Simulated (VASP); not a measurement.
# GdMn (Pm-3m) in VASP: single point with PBEsol

Aim: the single point of GdMn with PBEsol.

Everything below comes from runs of VASP 6.6.1. Logs are shortened: lines on timing, memory, paths and dates and some standing lists are left out, and cuts for length are marked.

### Step 1. The cell of the first run

The structure is cubic, space group Pm-3m (No. 221). Conventional cell: a = 3.448 Å, b = 3.448 Å, c = 3.448 Å, α = 90.00°, β = 90.00°, γ = 90.00°. Gd (site symmetry m-3m) has 8 Mn at 2.99 Å and 6 Gd at 3.45 Å within 3.9 Å. Mn (site symmetry m-3m) has 8 Gd at 2.99 Å and 6 Mn at 3.45 Å within 3.9 Å.

### Step 2. Single point, PBEsol, collinear spin, ferrimagnetic start (20.49 Å³/atom)

INCAR

```
PREC     = Accurate       # precision mode
ENCUT    = 690            # plane-wave cutoff, eV
EDIFF    = 1E-6           # SCF threshold, eV
ISMEAR   = 0              # smearing method
SIGMA    = 0.05           # smearing width, eV
LREAL    = F              # projectors in reciprocal space
LASPH    = T              # aspherical terms in the spheres
NELM     = 300            # most SCF steps
ALGO     = All            # electronic algorithm
ISIF     = 2              # what is computed and relaxed
LWAVE    = F              # write WAVECAR
LCHARG   = T              # write CHGCAR
ISPIN    = 2              # spin polarisation
MAGMOM   = 7.9 -3.67      # initial moments
LORBIT   = 11             # projections on sites
LMAXMIX  = 6              # l up to which the mixer works
GGA      = PS             # functional
LVHAR    = T            
NBANDS   = 26             # bands
GGA_COMPAT= F            
ISEARCH  = 1            
KPAR     = 4
```

KPOINTS

```
regular mesh
0
Gamma
  10 10 10
```

POSCAR

```
GdMn
1.0
    3.4475309497      0.0000000000      0.0000000000
    0.0000000000      3.4475309497      0.0000000000
    0.0000000000      0.0000000000      3.4475309497
Gd Mn
1 1
Direct
    0.0000000000      0.0000000000      0.0000000000
    0.5000000000      0.5000000000      0.5000000000
```

Potentials or basis: VASP PAW PBE potentials, release 64 (Gd, Mn_pv).

Command:

```
$ cat potpaw_PBE.64/Gd/POTCAR potpaw_PBE.64/Mn_pv/POTCAR > POTCAR
$ mpirun -np 4 vasp_std > vasp.out
```

OUTCAR:

```text
PREC = Accurate
   ENCUT = 690
   EDIFF = 1E-6
   ISMEAR = 0
   LREAL = F
   LASPH = T
   NELM = 300
   ISIF = 2
   ISPIN = 2
   LORBIT = 11
   GGA = PS

 ion  position               nearest neighbor table
   1  0.000  0.000  0.000-   2 2.99   2 2.99   2 2.99   2 2.99   2 2.99   2 2.99   2 2.99   2 2.99

   2  0.500  0.500  0.500-   1 2.99   1 2.99   1 2.99   1 2.99   1 2.99   1 2.99   1 2.99   1 2.99

  LATTYP: Found a simple cubic cell.
 ALAT       =     3.4475309497

  Lattice vectors:

 A1 = (   3.4475309497,   0.0000000000,   0.0000000000)
 A2 = (   0.0000000000,   3.4475309497,   0.0000000000)
 A3 = (   0.0000000000,   0.0000000000,   3.4475309497)

Analysis of symmetry for initial positions (statically):
=====================================================================
 Subroutine PRICEL returns:
 Original cell was already a primitive cell.

 Routine SETGRP: Setting up the symmetry group for a
 simple cubic supercell.

 Subroutine GETGRP returns: Found 48 space group operations
 (whereof 48 operations were pure point group operations)
 out of a pool of 48 trial point group operations.

The static configuration has the point symmetry O_h .

Analysis of symmetry for dynamics (positions and initial velocities):
=====================================================================
 Subroutine PRICEL returns:
 Original cell was already a primitive cell.

 Routine SETGRP: Setting up the symmetry group for a
 simple cubic supercell.

 Subroutine GETGRP returns: Found 48 space group operations
 (whereof 48 operations were pure point group operations)
 out of a pool of 48 trial point group operations.

The dynamic configuration has the point symmetry O_h .

Analysis of structural, dynamic, and magnetic symmetry:
=====================================================================
 Subroutine PRICEL returns:
 Original cell was already a primitive cell.

 Routine SETGRP: Setting up the symmetry group for a
 simple cubic supercell.

 Subroutine GETGRP returns: Found 48 space group operations
 (whereof 48 operations were pure point group operations)
 out of a pool of 48 trial point group operations.

The overall configuration has the point symmetry O_h .

 Subroutine INISYM returns: Found 48 space group operations
 (whereof 48 operations are pure point group operations),
 and found     1 'primitive' translations

----------------------------------------------------------------------------------------

                                     Primitive cell

  volume of cell :      40.9755

  direct lattice vectors                    reciprocal lattice vectors
     3.447530950  0.000000000  0.000000000     0.290062661  0.000000000  0.000000000
     0.000000000  3.447530950  0.000000000     0.000000000  0.290062661  0.000000000
     0.000000000  0.000000000  3.447530950     0.000000000  0.000000000  0.290062661

  length of vectors
     3.447530950  3.447530950  3.447530950     0.290062661  0.290062661  0.290062661

  position of ions in fractional coordinates (direct lattice)
     0.000000000  0.000000000  0.000000000
     0.500000000  0.500000000  0.500000000

  ion indices of the primitive-cell ions
   primitive index   ion index
                 1           1
                 2           2

----------------------------------------------------------------------------------------

 KPOINTS: regular mesh

Automatic generation of k-mesh.
 Grid dimensions read from file:
 generate k-points for:   10   10   10

 Generating k-lattice:

  Cartesian coordinates                     Fractional coordinates (reciprocal lattice)
     0.029006266  0.000000000  0.000000000     0.100000000  0.000000000  0.000000000
     0.000000000  0.029006266  0.000000000     0.000000000  0.100000000  0.000000000
     0.000000000  0.000000000  0.029006266     0.000000000  0.000000000  0.100000000

  Length of vectors
     0.029006266  0.029006266  0.029006266

  Shift w.r.t. Gamma in fractional coordinates (k-lattice)
     0.000000000  0.000000000  0.000000000

 Subroutine IBZKPT returns following result:
 ===========================================

 Found     56 irreducible k-points:

 Following reciprocal coordinates:
            Coordinates               Weight
  0.000000  0.000000  0.000000      1.000000
  0.100000  0.000000  0.000000      6.000000
  0.200000  0.000000  0.000000      6.000000
  0.300000  0.000000  0.000000      6.000000
  0.400000  0.000000  0.000000      6.000000
  0.500000  0.000000  0.000000      3.000000
[... 16 lines left out ...]
  0.200000  0.100000  0.100000     24.000000
  0.300000  0.100000  0.100000     24.000000
 [... further k-points ...]
   k-points           NKPTS =     56   k-points in BZ     NKDIM =     56   number of bands    NBANDS=     26
   number of dos      NEDOS =    301   number of ions     NIONS =      2
   total plane-waves  NPLWV =  27000
   dimension x,y,z NGX =    30 NGY =   30 NGZ =   30
   dimension x,y,z NGXF=    60 NGYF=   60 NGZF=   60
   ions per type =               1   1
   NGX,Y,Z   is equivalent  to a cutoff of  14.47, 14.47, 14.47 a.u.
   NGXF,Y,Z  is equivalent  to a cutoff of  28.93, 28.93, 28.93 a.u.
 SYSTEM =  unknown system
   PREC   = accura    normal or accurate (medium, high low for compatibility)
   ISTART =      0    job   : 0-new  1-cont  2-samecut
   ICHARG =      2    charge: 1-file 2-atom 10-const
   ISPIN  =      2    spin polarized calculation?
   LNONCOLLINEAR =      F non collinear calculations
   LSORBIT =      F    spin-orbit coupling
   LASPH  =      T    aspherical Exc in radial PAW
   ENCUT  =  690.0 eV  50.71 Ry    7.12 a.u.   7.38  7.38  7.38*2*pi/ulx,y,z
   NELM   =    300;   NELMIN=  2; NELMDL= -5     # of ELM steps
   EDIFF  = 0.1E-05   stopping-criterion for ELM
   LREAL  =      F    real-space projection
   EDIFFG = 0.1E-04   stopping-criterion for IOM
   NSW    =      0    number of steps for IOM
   IBRION =     -1    ionic relax: 0-MD 1-quasi-New 2-CG
   NFREE  =      0    steps in history (QN), initial steepest desc. (CG)
   ISIF   =      2    stress and relaxation
   ISYM   =      2    0-nonsym 1-usesym 2-fastsym
   POTIM  = 0.5000    time-step for ionic-motion
   TEBEG  =    0.0;   TEEND  =   0.0 temperature during run
   PSTRESS=    0.0 pullay stress
   NELECT =      31.0000    total number of electrons
   NUPDOWN=      -1.0000    fix difference up-down
   EMIN   =  10.00;   EMAX   =-10.00  energy-range for DOS
   EFERMI =   0.00;   METHOD = LEGACY
   ISMEAR =     0;   SIGMA  =   0.05  broadening in eV -4-tet -1-fermi 0-gaus
   EFERMI_NEDOS =   21; number of points for ismear=-14 and -15
   IALGO  =     58    algorithm
   IMIX   =      4    mixing-type and parameters
     AMIX     =   0.40;   BMIX     =  1.00
     AMIX_MAG =   1.60;   BMIX_MAG =  1.00
  volume/ion in A,a.u.               =      20.49       138.26
  Fermi-wavevector in a.u.,A,eV,Ry     =   1.491720  2.818941 30.276060  2.225228
  Thomas-Fermi vector in A             =   2.604339
   LORBIT       =     11    0 simple, 1 ext, 2 COOP (PROOUT), +10 PAW based schemes
   GGA     = PS    functional components
   LHFCALC =     F    Hartree Fock is set to
   AEXX    =    0.0000 exact exchange contribution
   IVDW    =     0    specifies the selected vdW correction
   LEPSILON=     F    determine dielectric tensor
   LRPA    =     F    only Hartree local field effects (RPA)
 spin polarized calculation
 Gauss-broadening in eV      SIGMA  =   0.05
  energy-cutoff  :      690.00
  volume of cell :       40.98
 maximum number of plane-waves:      1743
 NGX is ok and might be reduce to    30

 number of electron      30.9999995 magnetization       4.1498026

 Free energy of the ion-electron system (eV)
  ---------------------------------------------------
  ext. energy  EPLUGINS =         0.00000000
  ---------------------------------------------------
  free energy    TOTEN  =       -21.21937084 eV

  energy without entropy =      -21.21470619  energy(sigma->0) =      -21.21703851

 E-fermi :   5.1118     XC(G=0): -11.5889

 val. band max:        5.1077555377   @ k =   0.5000   0.3000   0.0000
 cond. band min:       5.1189618025   @ k =   0.3000   0.3000   0.2000
 fundamental gap:      0.0112062647
 Fermi energy:         5.1117768175

 spin component 1

 k-point     1 :       0.0000    0.0000    0.0000
  band No.  band energies     occupation
      1     -40.8841      1.00000
      2     -40.8841      1.00000
      3     -40.8841      1.00000
      4     -39.5012      1.00000
      5     -16.6860      1.00000
      6     -16.6860      1.00000
[... 18 lines left out ...]
     25      11.0077      0.00000
     26      12.7179      0.00000
[... 644 lines left out ...]
      4     -39.4609      1.00000
      5     -17.0968      1.00000
      6     -16.7109      1.00000
[... 18 lines left out ...]
     25      10.1674      0.00000
     26      11.9238      0.00000

 [... further k-points ...]

 spin component 2

 k-point     1 :       0.0000    0.0000    0.0000
  band No.  band energies     occupation
      1     -44.2020      1.00000
      2     -44.2020      1.00000
      3     -44.2020      1.00000
      4     -36.3049      1.00000
      5     -14.3150      1.00000
      6     -14.3150      1.00000
[... 18 lines left out ...]
     25      12.5899      0.00000
     26      12.7467      0.00000
[... 644 lines left out ...]
      4     -36.2619      1.00000
      5     -14.8185      1.00000
      6     -14.3454      1.00000
[... 18 lines left out ...]
     25      10.9726      0.00000
     26      12.6472      0.00000

 [... further k-points ...]
[... 5 lines left out ...]
  --------------------------------------------------------------------------------------
  -------------------------------------------------------------------------------------
  Total        0.0129228      0.0129228      0.0129228      0.0000000      0.0000000     -0.0000000
  in kB        0.5052935      0.5052935      0.5052935      0.0000000      0.0000000     -0.0000000
  external PRESSURE =       0.5052935 kB  Pullay stress =       0.0000000 kB

 VOLUME and BASIS-vectors are now :
 -----------------------------------------------------------------------------
  energy-cutoff  :      690.00
  volume of cell :       40.98
      direct lattice vectors                 reciprocal lattice vectors
     3.447530950  0.000000000  0.000000000     0.290062661  0.000000000  0.000000000
     0.000000000  3.447530950  0.000000000     0.000000000  0.290062661  0.000000000
     0.000000000  0.000000000  3.447530950     0.000000000  0.000000000  0.290062661

 POSITION                                       TOTAL-FORCE (eV/Angst)
 -----------------------------------------------------------------------------------
      0.00000      0.00000      0.00000         0.000000      0.000000      0.000000
      1.72377      1.72377      1.72377         0.000000      0.000000      0.000000
 -----------------------------------------------------------------------------------
    total drift:                                0.000000      0.000000      0.000000

  FREE ENERGIE OF THE ION-ELECTRON SYSTEM (eV)
  ---------------------------------------------------
  free  energy   TOTEN  =       -21.2193708434 eV

  energy  without entropy=      -21.2147061077  energy(sigma->0) =      -21.21703848

 total charge

# of ion       s       p       d       f       tot
--------------------------------------------------
    1        2.072   5.553   0.692   6.971  15.289
    2        0.394   6.167   5.020   0.000  11.581
--------------------------------------------------
tot          2.467  11.720   5.711   6.971  26.870

 magnetization (x)

# of ion       s       p       d       f       tot
--------------------------------------------------
    1        0.017  -0.077   0.256   6.797   6.993
    2       -0.056   0.008  -3.159   0.000  -3.206
--------------------------------------------------
tot         -0.039  -0.068  -2.903   6.797   3.787
```

Wall time 2.3 min (4 MPI ranks of Intel Xeon Platinum 8375C at 2.90GHz (Ice Lake), shared host); peak memory 0.45 GiB.

Results:

* Free energy: -21.2194 eV
* Pressure: 0.1 GPa
* Net moment: 4.15 μB per cell
* Site moments: Gd +6.99; Mn -3.21 μB
* Valence electrons inside the program's atomic spheres: Gd 15.29; Mn 11.58

Caveat: the PAW data sets were made with another functional, which shifts forces and pressure a little; spin-orbit coupling is left out, which moves the levels of the heavy elements; semilocal functionals describe open f shells poorly, which spoils levels, moments and volumes.
